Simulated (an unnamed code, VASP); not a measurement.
**SnSO: VASP beside the unnamed code**

POSCAR

```
SnSO
1.0
    3.3271578012      0.0000000000      0.0000000000
   -1.6635789006      2.8814031782      0.0000000000
    0.0000000000      0.0000000000     29.5065667984
Sn O S
1 1 1
Direct
    0.3333333333      0.6666666667      0.3117137703
    0.6666666667      0.3333333333      0.3486694456
    0.6666666667      0.3333333333      0.2546673281
```

Contents of INCAR.step1:

```
SYSTEM = SnSO
PREC = Accurate
ENCUT = 520
ISMEAR = -1
SIGMA = 0.02
LREAL = .FALSE.
LASPH = .TRUE.
NELM = 60
LDIPOL = .TRUE.
IDIPOL = 3
DIPOL = 0.5 0.5 0.305
NBANDS = 20
GGA = PE
ALGO = Normal
EDIFF = 1E-4
LWAVE = .TRUE.
LCHARG = .FALSE.
```

Contents of INCAR.step2:

```
SYSTEM = SnSO
PREC = Accurate
ENCUT = 520
EDIFF = 1E-6
ISMEAR = -1
SIGMA = 0.02
LREAL = .FALSE.
LASPH = .TRUE.
NELM = 60
ALGO = Normal
ISIF = 2
LWAVE = .FALSE.
LCHARG = .FALSE.
LDIPOL = .TRUE.
IDIPOL = 3
DIPOL = 0.5 0.5 0.305
METAGGA = R2SCAN
LMIXTAU = .TRUE.
NBANDS = 20
ISTART = 1
```

Contents of KPOINTS:

```
regular mesh
0
G
  12 12 1
  0 0 0
```

Input for the unnamed code:

```yaml
crystal:
  lattice:
    - [3.3271578012, 0.0, 0.0]
    - [-1.6635789006, 2.8814031782, 0.0]
    - [0.0, 0.0, 29.5065667984]
  atoms:
    - { symbol: Sn, position: [0.3333333333, 0.6666666667, 0.3117137703] }
    - { symbol: O, position: [0.6666666667, 0.3333333333, 0.3486694456] }
    - { symbol: S, position: [0.6666666667, 0.3333333333, 0.2546673281] }
  periodic: [true, true, false]
kpoints:
  mp_grid: { grid: [12, 12, 1] }
  band_path:
    path:
      - [0.0, 0.0, 0.0]
      - [0.5, 0.0, 0.0]
      - [0.3333333333, 0.3333333333, 0.0]
      - [0.0333333333, 0.0333333333, 0.0]
    npoints: 1
hamiltonian:
  xc: r2scan
scf:
  occupations: { method: fermi_dirac, width: 0.02 }
  n_extra_bands: 4
output:
  forces: true
  stress: true
  eigenvalues: true
```

Alike in both runs: task single point; functional r2SCAN; k mesh 12 × 12 × 1; occupations fermi-dirac, width 0.02 eV; no spin polarisation.

|  | VASP | unnamed code |
| --- | --- | --- |
| version | VASP 6.6.1 | unnamed code |
| potentials or method | VASP PAW PBE potentials, release 64 (Sn_d, O, S) | plane waves, PAW |
| plane-wave cutoff (eV) | 520 | 500 |
| valence electrons in the cell | 26 | 26 |

|  | VASP | unnamed code | unnamed code less VASP |
| --- | --- | --- | --- |
| rms of the force components (eV/Å) | 0.040 | 0.000 | -0.0398 |

VASP's potentials were made for PBE, not for r2SCAN. Atom by atom the forces differ by 0.041 eV/Å (rms over components). The functional is the same, so the differences come from potentials, cutoffs and numerics.

Time and hardware:

- unnamed code: 19 s of wall time on 2 threads of an Arm Neoverse V1, started by `dft run input.yaml --threads 2 --pin off --max-ram 2764MiB --backend cpu --events-out ev --progress --plain --runs-dir out`.

Each run was timed once on a host shared with other jobs, which can slow it. A run may also have computed things that aren't shown. The unnamed code was a development build.
